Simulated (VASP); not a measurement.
# C: single point with PBE

System: C, a slab with vacuum.

```
C
1.0
     9.86400    0.00000    0.00000
    -4.93200    8.54247    0.00000
     0.00000    0.00000   11.00000
C
32
Direct
  0.99926 0.01091 0.09001
  0.16645 0.09505 0.08765
  0.99591 0.25605 0.08810
  0.16362 0.34306 0.08837
  0.99302 0.50314 0.08775
  0.16250 0.58523 0.08319
  0.99295 0.75607 0.08826
  0.16372 0.83751 0.09007
  0.24198 0.00069 0.09777
  0.41096 0.08834 0.09785
  0.24923 0.25857 0.08902
  0.41220 0.34197 0.08805
  0.24392 0.50311 0.08643
  0.41591 0.59108 0.08736
  0.24982 0.75347 0.08558
  0.41228 0.83952 0.08140
  0.49343 0.00421 0.08942
  0.65940 0.08803 0.09421
  0.49400 0.25295 0.08944
  0.66038 0.33634 0.09422
  0.50607 0.50769 0.08946
  0.67195 0.59000 0.07980
  0.49483 0.75607 0.08454
  0.66038 0.83781 0.08633
  0.74653 0.00934 0.08171
  0.91292 0.09147 0.08295
  0.74738 0.25531 0.09320
  0.91010 0.34149 0.09196
  0.74548 0.50449 0.09122
  0.91078 0.58476 0.08597
  0.74425 0.75628 0.08857
  0.91207 0.84430 0.08220
```

```yaml
Program: VASP 6.6.1
Task: single point
Functional: PBE
Potentials_or_basis: VASP PAW PBE potentials, release 64 (C)
Cutoff: 520 eV
k_mesh: 1 × 1 × 1
Occupations: fermi-dirac, width 0.02 eV
Spin: no spin polarisation
Dipole_correction: no
Further_INCAR_settings: LREAL = Auto; ALGO = Normal; EDIFF = 1e-06; NBANDS = 86; NELMDL = -8
```

| Property | Result |
| --- | --- |
| Largest force | 3.669 eV/Å |

Forces in eV/Å, atoms in the order of the input:
```
C   -0.526 -0.228 -1.169
C    0.121 -2.475  0.981
C   -0.694  1.385 -0.023
C    0.460 -2.978 -0.020
C    1.114  1.541 -0.083
C   -1.001  0.983  0.362
C    1.128 -0.407 -0.616
C   -1.063 -1.204  0.176
C    0.416  2.509 -0.821
C   -0.202 -1.062 -0.700
C   -1.511  0.901 -0.154
C    2.621 -0.394  0.212
C    1.648  2.138 -0.017
C    0.442 -1.248 -0.001
C   -2.487 -0.347 -0.237
C    0.626 -0.298  0.591
C   -0.031  0.759  0.500
C    1.144  0.406 -1.107
C   -0.574  0.980  0.718
C    0.238  0.267 -0.402
C   -3.104  0.407 -0.780
C   -3.270  0.610  1.547
C    0.514 -0.122 -0.058
C    0.238  1.295 -0.292
C   -0.170 -1.786  0.891
C    0.172  0.003  0.497
C   -2.271 -0.291  0.468
C    2.299 -1.981 -0.301
C    1.967 -1.197 -0.784
C   -0.575  2.106  0.527
C    1.232  0.659 -1.188
C    1.102 -0.929  1.282
```

Run time: 3.9 min on 1 thread of Intel Xeon 8481C (shared host), peak memory 0.89 GiB.

Caveat: the k points lie up to 0.74 Å⁻¹ apart; there is no dipole correction, which matters where the two faces differ.
